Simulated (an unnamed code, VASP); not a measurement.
## One calculation of Rb, two programs

Contents of INCAR:

```
SYSTEM = Rb
PREC = Accurate ; ENCUT = 520
EDIFF = 1E-7 ; ISMEAR = 0
SIGMA = 0.15 ; LREAL = .False.
LASPH = .True. ; NELM = 60
ALGO = Fast ; ISIF = 2
LWAVE = .False. ; LCHARG = .False.
GGA = PE ; IVDW = 12
NBANDS = 16
```

File KPOINTS:

```
regular mesh
0
Gamma
  12 12 6
  0 0 0
```

File POSCAR:

```
Rb
1.0
    2.3329329074     -4.0828539283      0.0000000000
    2.3329329074      4.0828539283      0.0000000000
    0.0000000000      0.0000000000      8.5626028402
Rb
2
Direct
    0.8359965595      0.1640034405      0.7500000000
    0.1640034405      0.8359965595      0.2500000000
```

Input for the unnamed code:

```yaml
crystal:
  lattice:
    - [2.3329329074, -4.0828539283, 0.0]
    - [2.3329329074, 4.0828539283, 0.0]
    - [0.0, 0.0, 8.5626028402]
  atoms:
    - { symbol: Rb, position: [0.8359965595, 0.1640034405, 0.75] }
    - { symbol: Rb, position: [0.1640034405, 0.8359965595, 0.25] }
basis:
  ecutwfc: 420
kpoints:
  mp_grid: { grid: [12, 12, 6] }
hamiltonian:
  xc: pbe
  dispersion: d3bj
scf:
  occupations: { method: gaussian, width: 0.15 }
output:
  forces: true
  stress: true
  eigenvalues: true
```

Change from the starting cell: volume 81.559 Å^3 an atom, stretch along c over the lengths across it, relative to the relaxed cell 1.1290.

Alike in both runs: task single point; functional PBE; dispersion D3(BJ); k mesh 12 × 12 × 6; occupations gaussian, width 0.15 eV; no spin polarisation.

```csv
,VASP,unnamed code
version,VASP 6.6.1,unnamed code
potentials or method,"VASP PAW PBE potentials, release 64 (Rb_sv)","scalar-relativistic, plane waves, PAW"
plane-wave cutoff (eV),520,420
valence electrons in the cell,18,18
```

|  | VASP | unnamed code | unnamed code less VASP |
| --- | --- | --- | --- |
| gap on the k mesh at the Fermi level (eV) | none | none | - |
| pressure (GPa) | 0.2 | 0.2 | 0.00 |
| traceless stress, the component that is largest in VASP (GPa) | -0.42 | -0.42 | 0.000 |

A gap of «none» marks a metal or a gap that the smearing closes.

Cost of the runs:

- unnamed code: 17 s of wall time on 1 thread of an Arm Neoverse V2, started by `dft run input.yaml --threads 1 --pin off --max-ram 2048MiB --backend cpu --events-out ev --progress --plain --runs-dir out`.

Each time is that of a single run on a shared host, so it is rough. A time includes anything else that the run computed. The unnamed code was a development build. These times show the scale of the cost.
